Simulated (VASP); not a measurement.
# GaP (F-43m) in VASP: single point with LDA

Aim: the single point of GaP with LDA.

Everything below comes from runs of VASP 6.6.1. Logs are shortened: lines on timing, memory, paths and dates and some standing lists are left out, and cuts for length are marked.

## (1) The cell of the first run

The structure is cubic, space group F-43m (No. 216). Conventional cell: a = 5.452 Å, b = 5.452 Å, c = 5.452 Å, α = 90.00°, β = 90.00°, γ = 90.00°. Within 3.1 Å of Ga (site symmetry -43m) lie 4 P at 2.36 Å. P (site symmetry -43m) has 4 Ga at 2.36 Å within 3.1 Å.

## (2) Single point, LDA

Contents of INCAR:

```
SYSTEM = GaP
PREC = Accurate ; ENCUT = 500
EDIFF = 1E-6 ; ISMEAR = -1
SIGMA = 0.01 ; LREAL = .FALSE.
LASPH = .TRUE. ; NELM = 120
ALGO = Normal ; ISIF = 2
LWAVE = .FALSE. ; LCHARG = .FALSE.
NBANDS = 16 ; GGA_COMPAT = .FALSE.
```

Contents of KPOINTS:

```
Automatic mesh
0
G
  9 9 9
  0 0 0
```

Contents of POSCAR:

```
GaP
1.0
    0.0000000000      2.7258125000      2.7258125000
    2.7258125000      0.0000000000      2.7258125000
    2.7258125000      2.7258125000      0.0000000000
Ga P
1 1
Direct
    0.0000000000      0.0000000000      0.0000000000
    0.7500000000      0.7500000000      0.7500000000
```

Potentials or basis: VASP PAW LDA potentials, release 64 (Ga_d, P).

Run with:

```
$ cat potpaw_LDA.64/Ga_d/POTCAR potpaw_LDA.64/P/POTCAR > POTCAR
$ mpirun -np 1 vasp_std > vasp.out
```

OUTCAR:

```text
SYSTEM = GaP
   PREC = Accurate
   ENCUT = 500
   EDIFF = 1E-6
   ISMEAR = -1
   LREAL = .FALSE.
   LASPH = .TRUE.
   NELM = 120
   ISIF = 2

 ion  position               nearest neighbor table
   1  0.000  0.000  0.000-   2 2.36   2 2.36   2 2.36   2 2.36
   2  0.750  0.750  0.750-   1 2.36   1 2.36   1 2.36   1 2.36

  LATTYP: Found a face centered cubic cell.
 ALAT       =     5.4516250000

  Lattice vectors:

 A1 = (   0.0000000000,   2.7258125000,   2.7258125000)
 A2 = (   2.7258125000,   0.0000000000,   2.7258125000)
 A3 = (   2.7258125000,   2.7258125000,   0.0000000000)

Analysis of symmetry for initial positions (statically):
=====================================================================
 Subroutine PRICEL returns:
 Original cell was already a primitive cell.

 Routine SETGRP: Setting up the symmetry group for a
 face centered cubic supercell.

 Subroutine GETGRP returns: Found 24 space group operations
 (whereof 24 operations were pure point group operations)
 out of a pool of 48 trial point group operations.

The static configuration has the point symmetry T_d .

Analysis of symmetry for dynamics (positions and initial velocities):
=====================================================================
 Subroutine PRICEL returns:
 Original cell was already a primitive cell.

 Routine SETGRP: Setting up the symmetry group for a
 face centered cubic supercell.

 Subroutine GETGRP returns: Found 24 space group operations
 (whereof 24 operations were pure point group operations)
 out of a pool of 48 trial point group operations.

The dynamic configuration has the point symmetry T_d .

 Subroutine INISYM returns: Found 24 space group operations
 (whereof 24 operations are pure point group operations),
 and found     1 'primitive' translations

----------------------------------------------------------------------------------------

                                     Primitive cell

  volume of cell :      40.5059

  direct lattice vectors                    reciprocal lattice vectors
     0.000000000  2.725812500  2.725812500    -0.183431546  0.183431546  0.183431546
     2.725812500  0.000000000  2.725812500     0.183431546 -0.183431546  0.183431546
     2.725812500  2.725812500  0.000000000     0.183431546  0.183431546 -0.183431546

  length of vectors
     3.854881006  3.854881006  3.854881006     0.317712757  0.317712757  0.317712757

  position of ions in fractional coordinates (direct lattice)
     0.000000000  0.000000000  0.000000000
     0.750000000  0.750000000  0.750000000

  ion indices of the primitive-cell ions
   primitive index   ion index
                 1           1
                 2           2

----------------------------------------------------------------------------------------

 KPOINTS: Automatic mesh

Automatic generation of k-mesh.
 Grid dimensions read from file:
 generate k-points for:    9    9    9

 Generating k-lattice:

  Cartesian coordinates                     Fractional coordinates (reciprocal lattice)
    -0.020381283  0.020381283  0.020381283     0.111111111  0.000000000  0.000000000
     0.020381283 -0.020381283  0.020381283     0.000000000  0.111111111  0.000000000
     0.020381283  0.020381283 -0.020381283     0.000000000  0.000000000  0.111111111

  Length of vectors
     0.035301417  0.035301417  0.035301417

  Shift w.r.t. Gamma in fractional coordinates (k-lattice)
     0.000000000  0.000000000  0.000000000

 Subroutine IBZKPT returns following result:
 ===========================================

 Found     35 irreducible k-points:

 Following reciprocal coordinates:
            Coordinates               Weight
  0.000000  0.000000  0.000000      1.000000
  0.111111  0.000000  0.000000      8.000000
  0.222222  0.000000  0.000000      8.000000
  0.333333  0.000000  0.000000      8.000000
  0.444444  0.000000  0.000000      8.000000
  0.111111  0.111111  0.000000      6.000000
[... 16 lines left out ...]
 -0.333333  0.333333  0.000000     12.000000
  0.444444  0.444444  0.000000      6.000000
 [... further k-points ...]
   k-points           NKPTS =     35   k-points in BZ     NKDIM =     35   number of bands    NBANDS=     16
   number of dos      NEDOS =    301   number of ions     NIONS =      2
   total plane-waves  NPLWV =  21952
   dimension x,y,z NGX =    28 NGY =   28 NGZ =   28
   dimension x,y,z NGXF=    56 NGYF=   56 NGZF=   56
   ions per type =               1   1
   NGX,Y,Z   is equivalent  to a cutoff of  12.08, 12.08, 12.08 a.u.
   NGXF,Y,Z  is equivalent  to a cutoff of  24.15, 24.15, 24.15 a.u.
 SYSTEM =  GaP
   PREC   = accura    normal or accurate (medium, high low for compatibility)
   ISTART =      0    job   : 0-new  1-cont  2-samecut
   ICHARG =      2    charge: 1-file 2-atom 10-const
   ISPIN  =      1    spin polarized calculation?
   LNONCOLLINEAR =      F non collinear calculations
   LSORBIT =      F    spin-orbit coupling
   LASPH  =      T    aspherical Exc in radial PAW
   ENCUT  =  500.0 eV  36.75 Ry    6.06 a.u.   7.03  7.03  7.03*2*pi/ulx,y,z
   NELM   =    120;   NELMIN=  2; NELMDL= -5     # of ELM steps
   EDIFF  = 0.1E-05   stopping-criterion for ELM
   LREAL  =      F    real-space projection
   EDIFFG = 0.1E-04   stopping-criterion for IOM
   NSW    =      0    number of steps for IOM
   IBRION =     -1    ionic relax: 0-MD 1-quasi-New 2-CG
   NFREE  =      0    steps in history (QN), initial steepest desc. (CG)
   ISIF   =      2    stress and relaxation
   ISYM   =      2    0-nonsym 1-usesym 2-fastsym
   POTIM  = 0.5000    time-step for ionic-motion
   TEBEG  =    0.0;   TEEND  =   0.0 temperature during run
   PSTRESS=    0.0 pullay stress
   NELECT =      18.0000    total number of electrons
   NUPDOWN=      -1.0000    fix difference up-down
   EMIN   =  10.00;   EMAX   =-10.00  energy-range for DOS
   EFERMI =   0.00;   METHOD = LEGACY
   ISMEAR =    -1;   SIGMA  =   0.01  broadening in eV -4-tet -1-fermi 0-gaus
   EFERMI_NEDOS =   21; number of points for ismear=-14 and -15
   IALGO  =     38    algorithm
   IMIX   =      4    mixing-type and parameters
     AMIX     =   0.40;   BMIX     =  1.00
     AMIX_MAG =   1.60;   BMIX_MAG =  1.00
  volume/ion in A,a.u.               =      20.25       136.67
  Fermi-wavevector in a.u.,A,eV,Ry     =   1.249280  2.360796 21.234610  1.560700
  Thomas-Fermi vector in A             =   2.383328
   LORBIT       =      0    0 simple, 1 ext, 2 COOP (PROOUT), +10 PAW based schemes
   GGA     = CA    functional components
   LHFCALC =     F    Hartree Fock is set to
   AEXX    =    0.0000 exact exchange contribution
   IVDW    =     0    specifies the selected vdW correction
   LEPSILON=     F    determine dielectric tensor
   LRPA    =     F    only Hartree local field effects (RPA)
 non-spin polarized calculation
  energy-cutoff  :      500.00
  volume of cell :       40.51
 maximum number of plane-waves:      1037
   NGX = 13   NGY = 13   NGZ = 13

 number of electron      18.0000016 magnetization

 Free energy of the ion-electron system (eV)
  ---------------------------------------------------
  ext. energy  EPLUGINS =         0.00000000
  ---------------------------------------------------
  free energy    TOTEN  =       -10.44140867 eV

  energy without entropy =      -10.44140867  energy(sigma->0) =      -10.44140867

 E-fermi :   4.7354     XC(G=0): -10.1616

 val. band max:        4.4977265820   @ k =   0.0000   0.0000   0.0000
 cond. band min:       5.9447288794   @ k =   0.4444   0.4444   0.0000
 fundamental gap:      1.4470022974
 Fermi energy:         4.7353779611

 k-point     1 :       0.0000    0.0000    0.0000
  band No.  band energies     occupation
      1     -10.2050      2.00000
      2     -10.2050      2.00000
      3     -10.2050      2.00000
      4     -10.1071      2.00000
      5     -10.1071      2.00000
      6      -8.0069      2.00000
[... 8 lines left out ...]
     15      14.2948      0.00000
     16      14.2948      0.00000

 k-point     2 :       0.1111    0.0000    0.0000
  band No.  band energies     occupation
      1     -10.2150      2.00000
      2     -10.2013      2.00000
      3     -10.2013      2.00000
      4     -10.1072      2.00000
      5     -10.1072      2.00000
      6      -7.8469      2.00000
[... 8 lines left out ...]
     15      13.7190      0.00000
     16      13.7520      0.00000

 k-point     3 :       0.2222    0.0000    0.0000
  band No.  band energies     occupation
      1     -10.2385      2.00000
      2     -10.1928      2.00000
      3     -10.1928      2.00000
      4     -10.1064      2.00000
      5     -10.1064      2.00000
      6      -7.3859      2.00000
[... 8 lines left out ...]
     15      13.3561      0.00000
     16      14.2805      0.00000

 k-point     4 :       0.3333    0.0000    0.0000
  band No.  band energies     occupation
      1     -10.2632      2.00000
      2     -10.1850      2.00000
      3     -10.1850      2.00000
      4     -10.1036      2.00000
      5     -10.1036      2.00000
      6      -6.6995      2.00000
[... 8 lines left out ...]
     15      14.0917      0.00000
     16      14.0917      0.00000

 k-point     5 :       0.4444    0.0000    0.0000
  band No.  band energies     occupation
      1     -10.2783      2.00000
      2     -10.1812      2.00000
      3     -10.1812      2.00000
      4     -10.1004      2.00000
      5     -10.1004      2.00000
      6      -6.0429      2.00000
[... 8 lines left out ...]
     15      15.6490      0.00000
     16      15.6490      0.00000

 k-point     6 :       0.1111    0.1111    0.0000
  band No.  band energies     occupation
      1     -10.2218      2.00000
      2     -10.1979      2.00000
      3     -10.1979      2.00000
      4     -10.1103      2.00000
      5     -10.1046      2.00000
      6      -7.7937      2.00000
[... 8 lines left out ...]
     15      14.0417      0.00000
     16      14.4890      0.00000
[... 267 lines left out ...]
 k-point    21 :       0.4444    0.3333    0.0000
  band No.  band energies     occupation
      1     -10.3023      2.00000
      2     -10.1537      2.00000
      3     -10.1506      2.00000
      4     -10.1339      2.00000
      5     -10.0896      2.00000
      6      -5.6439      2.00000
[... 8 lines left out ...]
     15      16.6309      0.00000
     16      17.8539      0.00000

 k-point    22 :      -0.4444    0.3333    0.0000
  band No.  band energies     occupation
      1     -10.3007      2.00000
      2     -10.1590      2.00000
      3     -10.1501      2.00000
      4     -10.1279      2.00000
      5     -10.0933      2.00000
      6      -5.1607      2.00000
[... 8 lines left out ...]
     15      15.5550      0.00000
     16      18.3327      0.00000

 k-point    23 :      -0.3333    0.3333    0.0000
  band No.  band energies     occupation
      1     -10.2917      2.00000
      2     -10.1677      2.00000
      3     -10.1562      2.00000
      4     -10.1181      2.00000
      5     -10.1003      2.00000
      6      -5.2520      2.00000
[... 8 lines left out ...]
     15      14.0279      0.00000
     16      19.3423      0.00000

 k-point    24 :       0.4444    0.4444    0.0000
  band No.  band energies     occupation
      1     -10.3133      2.00000
      2     -10.1430      2.00000
      3     -10.1430      2.00000
      4     -10.1413      2.00000
      5     -10.0863      2.00000
      6      -5.2225      2.00000
[... 8 lines left out ...]
     15      16.7748      0.00000
     16      17.9436      0.00000

 [... further k-points ...]
[... 5 lines left out ...]
  --------------------------------------------------------------------------------------
  -------------------------------------------------------------------------------------
  Total       -0.6906989     -0.6906989     -0.6906989      0.0000000      0.0000000     -0.0000000
  in kB      -27.3200447    -27.3200447    -27.3200447      0.0000000      0.0000000     -0.0000000
  external PRESSURE =     -27.3200447 kB  Pullay stress =       0.0000000 kB

 VOLUME and BASIS-vectors are now :
 -----------------------------------------------------------------------------
  energy-cutoff  :      500.00
  volume of cell :       40.51
      direct lattice vectors                 reciprocal lattice vectors
     0.000000000  2.725812500  2.725812500    -0.183431546  0.183431546  0.183431546
     2.725812500  0.000000000  2.725812500     0.183431546 -0.183431546  0.183431546
     2.725812500  2.725812500  0.000000000     0.183431546  0.183431546 -0.183431546

 POSITION                                       TOTAL-FORCE (eV/Angst)
 -----------------------------------------------------------------------------------
      0.00000      0.00000      0.00000         0.000000      0.000000      0.000000
      4.08872      4.08872      4.08872        -0.000000     -0.000000     -0.000000
 -----------------------------------------------------------------------------------
    total drift:                               -0.000001     -0.000001     -0.000001

  FREE ENERGIE OF THE ION-ELECTRON SYSTEM (eV)
  ---------------------------------------------------
  free  energy   TOTEN  =       -10.4414086706 eV

  energy  without entropy=      -10.4414086706  energy(sigma->0) =      -10.44140867
```

Wall time 15 s (1 thread of Intel Xeon 8481C, shared host); peak memory 0.15 GiB.

What came out:

```yaml
Free_energy: -10.4414 eV
Pressure: -2.7 GPa
Band_gap_on_the_k_mesh: 1.45 eV (least direct gap 1.63 eV)
```

Levels at points of the mesh, in eV from the valence-band top:
```csv
k point,band 7,band 8,band 9,band 10,band 11,band 12
"(0.00, 0.00, 0.00)",0.00,0.00,0.00,1.63,3.79,3.79
```

Caveat: an odd mesh through Γ misses points on the zone boundary, where band edges can lie.
